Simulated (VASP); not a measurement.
Here is a VASP 6.6.1 calculation.

File INCAR:

```
SYSTEM = Zn3AsN
PREC = Accurate ; ENCUT = 600
EDIFF = 1E-6 ; ISMEAR = 0
SIGMA = 0.05 ; LREAL = .FALSE.
LASPH = .TRUE. ; NELM = 120
ALGO = Normal ; ISIF = 2
LWAVE = .FALSE. ; LCHARG = .FALSE.
GGA = PS ; NBANDS = 31
GGA_COMPAT = .FALSE.
```

KPOINTS

```
regular mesh
0
G
  4 4 4
  0 0 0
```

Contents of POSCAR:

```
Zn3AsN
1.0
    4.4800000000      0.0000000000      0.0000000000
    0.0000000000      4.4800000000      0.0000000000
    0.0000000000      0.0000000000      4.4800000000
As N Zn
1 1 3
Direct
    0.0000000000      0.0000000000      0.0000000000
    0.5000000000      0.5000000000      0.5000000000
    0.5000000000      0.5000000000      0.0000000000
    0.5000000000      0.0000000000      0.5000000000
    0.0000000000      0.5000000000      0.5000000000
```

Potentials or basis: VASP PAW PBE potentials, release 64 (As, N, Zn).

Command:

```sh
$ cat potpaw_PBE.64/As/POTCAR potpaw_PBE.64/N/POTCAR potpaw_PBE.64/Zn/POTCAR > POTCAR
$ mpirun -np 1 vasp_std > vasp.out
```

Task: Predict the band gap on the k mesh.

Result: Zero (bands 23 and 24 overlap by 0.17 eV).

Task: Estimate the pressure.

Result: -16.5 GPa.

Caveat: the cell stands under tension; semilocal functionals underestimate gaps, and a narrow one can read as zero; the PAW data sets were made with another functional, which shifts forces and pressure a little.

The PBEsol single point behind this (5 atoms in its input) took 30 s of wall time on one MPI rank of Intel Xeon 8481C. The host was shared with other jobs, which can slow a run.
